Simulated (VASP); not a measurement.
# Y3F2 (R-3m) in VASP: notebook

The runs below take Y3F2 through single point, with PBE.

Program: VASP 6.6.1. These are calculated values, not measurements. Logs are shortened: lines on timing, memory, paths and dates and some standing lists are left out, and cuts for length are marked.

### Step 1. The cell of the first run

The structure is trigonal, space group R-3m (No. 166). The conventional cell has a = 3.714 Å, b = 3.714 Å, c = 25.822 Å, α = 90.00°, β = 90.00°, γ = 120.00°. Within 3.9 Å of Y (site symmetry -3m) lie 6 F at 2.75 Å and 12 Y at 3.71 to 3.85 Å. Y (site symmetry 3m) has 3 F at 2.60 Å and 3 Y at 3.08 Å within 3.4 Å. F (site symmetry 3m) has 6 Y at 2.60 to 2.75 Å within 3.4 Å.

### Step 2. Single point, PBE

INCAR reads:

```
  ALGO = Normal
  EDIFF = 1E-6
  ENCUT = 520
  GGA = PE
  ISIF = 2
  ISMEAR = 0
  LASPH = T
  LCHARG = F
  LREAL = F
  LWAVE = F
  NBANDS = 32
  NELM = 100
  PREC = Accurate
  SIGMA = 0.1
```

KPOINTS reads:

```
k-points
0
Gamma
  6 6 6
```

POSCAR reads:

```
Y3F2
1.0
    1.8568455112      1.0720502557      8.6074208396
   -1.8568455112      1.0720502557      8.6074208396
    0.0000000000     -2.1441005114      8.6074208396
Y F
3 2
Direct
    0.0000000000      0.0000000000      0.0000000000
    0.2095000000      0.2095000000      0.2095000000
    0.7905000000      0.7905000000      0.7905000000
    0.4000000000      0.4000000000      0.4000000000
    0.6000000000      0.6000000000      0.6000000000
```

Potentials or basis: VASP PAW PBE potentials, release 64 (Y_sv, F).

Launch:

```bash
cat potpaw_PBE.64/Y_sv/POTCAR potpaw_PBE.64/F/POTCAR > POTCAR
mpirun -np 1 vasp_std > vasp.out
```

OUTCAR:

```text
EDIFF = 1E-6
   ENCUT = 520
   GGA = PE
   ISIF = 2
   ISMEAR = 0
   LASPH = T
   LREAL = F
   NELM = 100
   PREC = Accurate

 ion  position               nearest neighbor table
   1  0.000  0.000  0.000-   5 2.75   4 2.75   5 2.75   5 2.75   4 2.75   4 2.75   2 3.85   3 3.85
                             2 3.85   3 3.85   2 3.85   3 3.85
   2  0.209  0.209  0.209-   5 2.60   5 2.60   5 2.60   3 3.08   3 3.08   3 3.08   1 3.85   1 3.85
                             1 3.85
   3  0.791  0.791  0.791-   4 2.60   4 2.60   4 2.60   2 3.08   2 3.08   2 3.08   1 3.85   1 3.85
                             1 3.85
   4  0.400  0.400  0.400-   3 2.60   3 2.60   3 2.60   1 2.75   1 2.75   1 2.75
   5  0.600  0.600  0.600-   2 2.60   2 2.60   2 2.60   1 2.75   1 2.75   1 2.75

  LATTYP: Found a trigonal (rhomboedric) cell.
 ALAT       =     8.8704487211
 COS(alpha) =     0.9123624232

  Lattice vectors:

 A1 = (   1.8568455112,   1.0720502557,   8.6074208396)
 A2 = (  -1.8568455112,   1.0720502557,   8.6074208396)
 A3 = (   0.0000000000,  -2.1441005114,   8.6074208396)

Analysis of symmetry for initial positions (statically):
=====================================================================
 Subroutine PRICEL returns:
 Original cell was already a primitive cell.

 Routine SETGRP: Setting up the symmetry group for a
 trigonal (rhombohedral) supercell.

 Subroutine GETGRP returns: Found 12 space group operations
 (whereof 12 operations were pure point group operations)
 out of a pool of 12 trial point group operations.

The static configuration has the point symmetry D_3d.

Analysis of symmetry for dynamics (positions and initial velocities):
=====================================================================
 Subroutine PRICEL returns:
 Original cell was already a primitive cell.

 Routine SETGRP: Setting up the symmetry group for a
 trigonal (rhombohedral) supercell.

 Subroutine GETGRP returns: Found 12 space group operations
 (whereof 12 operations were pure point group operations)
 out of a pool of 12 trial point group operations.

The dynamic configuration has the point symmetry D_3d.

 Subroutine INISYM returns: Found 12 space group operations
 (whereof 12 operations are pure point group operations),
 and found     1 'primitive' translations

----------------------------------------------------------------------------------------

                                     Primitive cell

  volume of cell :     102.8052

  direct lattice vectors                    reciprocal lattice vectors
     1.856845511  1.072050256  8.607420840     0.269273882  0.155465349  0.038726273
    -1.856845511  1.072050256  8.607420840    -0.269273882  0.155465349  0.038726273
     0.000000000 -2.144100511  8.607420840     0.000000000 -0.310930697  0.038726273

  length of vectors
     8.870448721  8.870448721  8.870448721     0.313333086  0.313333086  0.313333086

  position of ions in fractional coordinates (direct lattice)
     0.000000000  0.000000000  0.000000000
     0.209500000  0.209500000  0.209500000
     0.790500000  0.790500000  0.790500000
     0.400000000  0.400000000  0.400000000
     0.600000000  0.600000000  0.600000000

  ion indices of the primitive-cell ions
   primitive index   ion index
                 1           1
                 2           2
                 3           3
                 4           4
                 5           5

----------------------------------------------------------------------------------------

 KPOINTS: k-points

Automatic generation of k-mesh.
 Grid dimensions read from file:
 generate k-points for:    6    6    6

 Generating k-lattice:

  Cartesian coordinates                     Fractional coordinates (reciprocal lattice)
     0.044878980  0.025910891  0.006454379     0.166666667  0.000000000  0.000000000
    -0.044878980  0.025910891  0.006454379     0.000000000  0.166666667  0.000000000
     0.000000000 -0.051821783  0.006454379     0.000000000  0.000000000  0.166666667

  Length of vectors
     0.052222181  0.052222181  0.052222181

  Shift w.r.t. Gamma in fractional coordinates (k-lattice)
     0.000000000  0.000000000  0.000000000

 Subroutine IBZKPT returns following result:
 ===========================================

 Found     32 irreducible k-points:

 Following reciprocal coordinates:
            Coordinates               Weight
  0.000000  0.000000  0.000000      1.000000
  0.166667  0.000000  0.000000      6.000000
  0.333333 -0.000000  0.000000      6.000000
  0.500000 -0.000000  0.000000      3.000000
  0.166667  0.166667  0.000000      6.000000
  0.333333  0.166667  0.000000     12.000000
[... 16 lines left out ...]
  0.500000  0.500000  0.166667      6.000000
 -0.333333  0.500000  0.166667     12.000000
 [... further k-points ...]
   k-points           NKPTS =     32   k-points in BZ     NKDIM =     32   number of bands    NBANDS=     32
   number of dos      NEDOS =    301   number of ions     NIONS =      5
   total plane-waves  NPLWV = 343000
   dimension x,y,z NGX =    70 NGY =   70 NGZ =   70
   dimension x,y,z NGXF=   140 NGYF=  140 NGZF=  140
   ions per type =               3   2
   NGX,Y,Z   is equivalent  to a cutoff of  13.12, 13.12, 13.12 a.u.
   NGXF,Y,Z  is equivalent  to a cutoff of  26.24, 26.24, 26.24 a.u.
 SYSTEM =  unknown system
   PREC   = accura    normal or accurate (medium, high low for compatibility)
   ISTART =      0    job   : 0-new  1-cont  2-samecut
   ICHARG =      2    charge: 1-file 2-atom 10-const
   ISPIN  =      1    spin polarized calculation?
   LNONCOLLINEAR =      F non collinear calculations
   LSORBIT =      F    spin-orbit coupling
   LASPH  =      T    aspherical Exc in radial PAW
   ENCUT  =  520.0 eV  38.22 Ry    6.18 a.u.  16.49 16.49 16.49*2*pi/ulx,y,z
   NELM   =    100;   NELMIN=  2; NELMDL= -5     # of ELM steps
   EDIFF  = 0.1E-05   stopping-criterion for ELM
   LREAL  =      F    real-space projection
   EDIFFG = 0.1E-04   stopping-criterion for IOM
   NSW    =      0    number of steps for IOM
   IBRION =     -1    ionic relax: 0-MD 1-quasi-New 2-CG
   NFREE  =      0    steps in history (QN), initial steepest desc. (CG)
   ISIF   =      2    stress and relaxation
   ISYM   =      2    0-nonsym 1-usesym 2-fastsym
   POTIM  = 0.5000    time-step for ionic-motion
   TEBEG  =    0.0;   TEEND  =   0.0 temperature during run
   PSTRESS=    0.0 pullay stress
   NELECT =      47.0000    total number of electrons
   NUPDOWN=      -1.0000    fix difference up-down
   EMIN   =  10.00;   EMAX   =-10.00  energy-range for DOS
   EFERMI =   0.00;   METHOD = LEGACY
   ISMEAR =     0;   SIGMA  =   0.10  broadening in eV -4-tet -1-fermi 0-gaus
   EFERMI_NEDOS =   21; number of points for ismear=-14 and -15
   IALGO  =     38    algorithm
   IMIX   =      4    mixing-type and parameters
     AMIX     =   0.40;   BMIX     =  1.00
     AMIX_MAG =   1.60;   BMIX_MAG =  1.00
  volume/ion in A,a.u.               =      20.56       138.75
  Fermi-wavevector in a.u.,A,eV,Ry     =   1.261157  2.383241 21.640287  1.590516
  Thomas-Fermi vector in A             =   2.394630
   LORBIT       =      0    0 simple, 1 ext, 2 COOP (PROOUT), +10 PAW based schemes
   GGA     = PE    functional components
   LHFCALC =     F    Hartree Fock is set to
   AEXX    =    0.0000 exact exchange contribution
   IVDW    =     0    specifies the selected vdW correction
   LEPSILON=     F    determine dielectric tensor
   LRPA    =     F    only Hartree local field effects (RPA)
 non-spin polarized calculation
 Gauss-broadening in eV      SIGMA  =   0.10
  energy-cutoff  :      520.00
  volume of cell :      102.81
 maximum number of plane-waves:      2783
 NGX is ok and might be reduce to    70

 number of electron      46.9999992 magnetization

 Free energy of the ion-electron system (eV)
  ---------------------------------------------------
  ext. energy  EPLUGINS =         0.00000000
  ---------------------------------------------------
  free energy    TOTEN  =       -30.93506101 eV

  energy without entropy =      -30.91711881  energy(sigma->0) =      -30.92608991

 E-fermi :   4.2430     XC(G=0): -10.0197

 val. band max:        4.2344945213   @ k =  -0.3333   0.1667   0.1667
 cond. band min:       4.2628759390   @ k =   0.5000   0.3333   0.1667
 fundamental gap:      0.0283814177
 Fermi energy:         4.2429890174

 k-point     1 :       0.0000    0.0000    0.0000
  band No.  band energies     occupation
      1     -39.7319      2.00000
      2     -38.3740      2.00000
      3     -38.1882      2.00000
      4     -21.4142      2.00000
      5     -21.2667      2.00000
      6     -19.5947      2.00000
[... 24 lines left out ...]
     31       5.8902      0.00000
     32       6.9847      0.00000

 k-point     2 :       0.1667    0.0000    0.0000
  band No.  band energies     occupation
      1     -39.7250      2.00000
      2     -38.3556      2.00000
      3     -38.1916      2.00000
      4     -21.3817      2.00000
      5     -21.2803      2.00000
      6     -19.6329      2.00000
[... 24 lines left out ...]
     31       6.3890      0.00000
     32       7.0093      0.00000

 k-point     3 :       0.3333   -0.0000    0.0000
  band No.  band energies     occupation
      1     -39.7113      2.00000
      2     -38.3123      2.00000
      3     -38.2049      2.00000
      4     -21.3501      2.00000
      5     -21.2772      2.00000
      6     -19.7239      2.00000
[... 24 lines left out ...]
     31       7.2027      0.00000
     32       7.4070      0.00000

 k-point     4 :       0.5000   -0.0000    0.0000
  band No.  band energies     occupation
      1     -39.7044      2.00000
      2     -38.2818      2.00000
      3     -38.2203      2.00000
      4     -21.3678      2.00000
      5     -21.2421      2.00000
      6     -19.7781      2.00000
[... 654 lines left out ...]
     31       7.4401      0.00000
     32       8.2505      0.00000

 k-point    23 :       0.5000    0.5000    0.1667
  band No.  band energies     occupation
      1     -39.7113      2.00000
      2     -38.3123      2.00000
      3     -38.2049      2.00000
      4     -21.3475      2.00000
      5     -21.2796      2.00000
      6     -19.7242      2.00000
[... 24 lines left out ...]
     31       7.2374      0.00000
     32       7.4075      0.00000

 k-point    24 :      -0.3333    0.5000    0.1667
  band No.  band energies     occupation
      1     -39.7044      2.00000
      2     -38.2820      2.00000
      3     -38.2201      2.00000
      4     -21.3384      2.00000
      5     -21.2684      2.00000
      6     -19.7593      2.00000
[... 24 lines left out ...]
     31       7.3409      0.00000
     32       8.0974      0.00000

 [... further k-points ...]

------------------------ aborting loop because EDIFF is reached ----------------------------------------

  FORCE on cell =-STRESS in cart. coord.  units (eV):
  Direction    XX          YY          ZZ          XY          YZ          ZX
  --------------------------------------------------------------------------------------
  -------------------------------------------------------------------------------------
  Total       -1.1403513     -1.1403513      4.7595711     -0.0000000      0.0000000      0.0000000
  in kB      -17.7719066    -17.7719066     74.1759639     -0.0000000      0.0000000      0.0000000
  external PRESSURE =      12.8773836 kB  Pullay stress =       0.0000000 kB

 VOLUME and BASIS-vectors are now :
 -----------------------------------------------------------------------------
  energy-cutoff  :      520.00
  volume of cell :      102.81
      direct lattice vectors                 reciprocal lattice vectors
     1.856845511  1.072050256  8.607420840     0.269273882  0.155465349  0.038726273
    -1.856845511  1.072050256  8.607420840    -0.269273882  0.155465349  0.038726273
     0.000000000 -2.144100511  8.607420840     0.000000000 -0.310930697  0.038726273

 POSITION                                       TOTAL-FORCE (eV/Angst)
 -----------------------------------------------------------------------------------
      0.00000      0.00000      0.00000        -0.000000      0.000000     -0.000000
      0.00000      0.00000      5.40976         0.000000      0.000000      2.819472
      0.00000      0.00000     20.41250         0.000000     -0.000000     -2.819472
      0.00000      0.00000     10.32891         0.000000     -0.000000     -0.117250
      0.00000      0.00000     15.49336         0.000000     -0.000000      0.117250
 -----------------------------------------------------------------------------------
    total drift:                               -0.000000      0.000000      0.000000

  FREE ENERGIE OF THE ION-ELECTRON SYSTEM (eV)
  ---------------------------------------------------
  free  energy   TOTEN  =       -30.9350610070 eV

  energy  without entropy=      -30.9171188115  energy(sigma->0) =      -30.92608991
```

It took 24 min on 1 thread of AMD EPYC 7R13, shared host; peak memory 0.67 GiB.

What came out:

| Quantity | Value |
| --- | --- |
| Free energy | -30.9351 eV |
| Pressure | 1.3 GPa |
| Largest force | 2.819 eV/Å |
| Band gap on the k mesh | zero (an odd number of electrons rules out a gap without spin polarisation) |

Forces on the atoms (eV/Å):
```
Y    0.000  0.000  0.000
Y    0.000  0.000  2.819
Y    0.000  0.000 -2.819
F    0.000  0.000 -0.117
F    0.000  0.000  0.117
```

Caveat: the stress differs along the axes, from -2 to 7 GPa; forces of over 1 eV/Å act on the atoms, so gaps and moduli don't describe the material at rest.

### Step 3. Single point, PBE

This run uses another cell than the first one, of 20.69 Å³/atom.

INCAR reads:

```
SYSTEM = Y3F2
PREC     = Accurate       ! precision mode
ENCUT    = 520            ! plane-wave cutoff, eV
EDIFF    = 1E-7           ! SCF threshold, eV
ISMEAR   = 0              ! smearing method
SIGMA    = 0.1            ! smearing width, eV
LREAL    = .False.        ! projectors in reciprocal space
LASPH    = .True.         ! aspherical terms in the spheres
NELM     = 100            ! most SCF steps
ALGO     = Normal         ! electronic algorithm
ISIF     = 2              ! what is computed and relaxed
LWAVE    = .False.        ! write WAVECAR
LCHARG   = .False.        ! write CHGCAR
GGA      = PE             ! functional
NBANDS   = 32             ! bands
```

KPOINTS reads:

```
regular mesh
0
Gamma
  6 6 6
  0 0 0
```

POSCAR reads:

```
Y3F2
1.0
    1.8396503681      1.0621226352      8.8246570036
   -1.8396503681      1.0621226352      8.8246570036
    0.0000000000     -2.1242452705      8.8246570036
Y F
3 2
Direct
    0.0000000000      0.0000000000      0.0000000000
    0.2187900199      0.2187900199      0.2187900199
    0.7812099801      0.7812099801      0.7812099801
    0.3986013547      0.3986013547      0.3986013547
    0.6013986453      0.6013986453      0.6013986453
```

Potentials or basis: VASP PAW PBE potentials, release 64 (Y_sv, F).

Launch:

```bash
cat potpaw_PBE.64/Y_sv/POTCAR potpaw_PBE.64/F/POTCAR > POTCAR
mpirun -np 1 vasp_std > vasp.out
```

Wall time 22 min (1 thread of AMD EPYC 7R13, shared host); peak memory 0.67 GiB.

The run converged. Its results:

```
Free energy            : -31.6190 eV
Pressure               : -0.1 GPa
Largest force          : 0.011 eV/Å
Band gap on the k mesh : zero (an odd number of electrons rules out a gap without spin polarisation)
```

Forces on the atoms (eV/Å):
```
Y    0.000  0.000  0.000
Y    0.000  0.000  0.002
Y    0.000  0.000 -0.002
F    0.000  0.000 -0.011
F    0.000  0.000  0.011
```

Stress tensor (GPa, compression positive):
```
-0.10  0.00  0.00
 0.00 -0.10  0.00
 0.00  0.00 -0.21
```

Levels at points of the mesh, in eV from the Fermi level:
| k point | band 19 | band 20 | band 21 | band 22 | band 23 | band 24 | band 25 | band 26 | band 27 | band 28 |
| --- | --- | --- | --- | --- | --- | --- | --- | --- | --- | --- |
| (0.00, 0.00, 0.00) | -7.54 | -7.54 | -3.43 | -1.18 | -0.80 | 0.54 | 1.18 | 1.22 | 1.22 | 1.80 |
| (0.50, 0.00, 0.00) | -7.56 | -7.55 | -1.23 | -0.74 | -0.67 | -0.19 | 0.52 | 1.68 | 1.82 | 2.16 |
| (0.50, 0.50, 0.00) | -7.57 | -7.54 | -1.44 | -0.69 | -0.60 | 0.15 | 0.78 | 1.11 | 1.79 | 2.36 |
| (0.50, 0.50, 0.50) | -7.55 | -7.55 | -2.83 | -2.28 | -0.67 | 0.53 | 1.07 | 1.07 | 1.55 | 2.12 |

The gap in the log of VASP goes by the Fermi energy; the results here count the filled bands.